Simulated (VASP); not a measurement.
Here is a VASP 6.6.1 calculation.

POSCAR

```
YP
1.0
    3.4646061327      0.0000000000      0.0000000000
    0.0000000000      3.4646061327      0.0000000000
    0.0000000000      0.0000000000      3.4646061327
Y P
1 1
Direct
    0.0000000000      0.0000000000      0.0000000000
    0.5000000000      0.5000000000      0.5000000000
```

Contents of INCAR.step1:

```
SYSTEM = YP
ALGO = Normal
EDIFF = 1E-5
ENCUT = 400
GGA = PE
GGA_COMPAT = .FALSE.
ISIF = 2
ISMEAR = -1
LASPH = .TRUE.
LCHARG = .FALSE.
LREAL = .FALSE.
LWAVE = .TRUE.
NBANDS = 15
NELM = 120
PREC = Accurate
SIGMA = 0.02
```

Contents of INCAR.step2:

```
SYSTEM = YP
ALGO = Normal
EDIFF = 1E-6
ENCUT = 400
GGA = PE
GGA_COMPAT = .FALSE.
HFSCREEN = 0.2079
ISIF = 2
ISMEAR = -1
ISTART = 1
LASPH = .TRUE.
LCHARG = .FALSE.
LHFCALC = .TRUE.
LREAL = .FALSE.
LWAVE = .FALSE.
NBANDS = 15
NELM = 120
PREC = Accurate
PRECFOCK = Normal
SIGMA = 0.02
```

Contents of KPOINTS:

```
k-points
0
G
  4 4 4
  0 0 0
```

Potentials or basis: VASP PAW PBE potentials, release 64 (Y_sv, P).

Launch:

```bash
$ cat potpaw_PBE.64/Y_sv/POTCAR potpaw_PBE.64/P/POTCAR > POTCAR
$ cp INCAR.step1 INCAR
$ mpirun -np 1 vasp_std > vasp.out
$ cp INCAR.step2 INCAR
$ mpirun -np 1 vasp_std > vasp.out
```

Task: What does it give for the band gap on the k mesh?

Result: Zero (bands 8 and 9 overlap by 0.04 eV).

Task: Estimate the pressure.

Result: -0.3 GPa.

Caveat: the k points lie up to 0.45 Å⁻¹ apart; the structure was generated, so it needn't be the stable form of YP; the PAW data sets were made with another functional, which shifts forces and pressure a little.

The HSE06 single point behind this (2 atoms in its input) needed 4.8 min of wall time on one MPI rank of Intel Xeon 8481C. The host was shared with other jobs, which can slow a run.
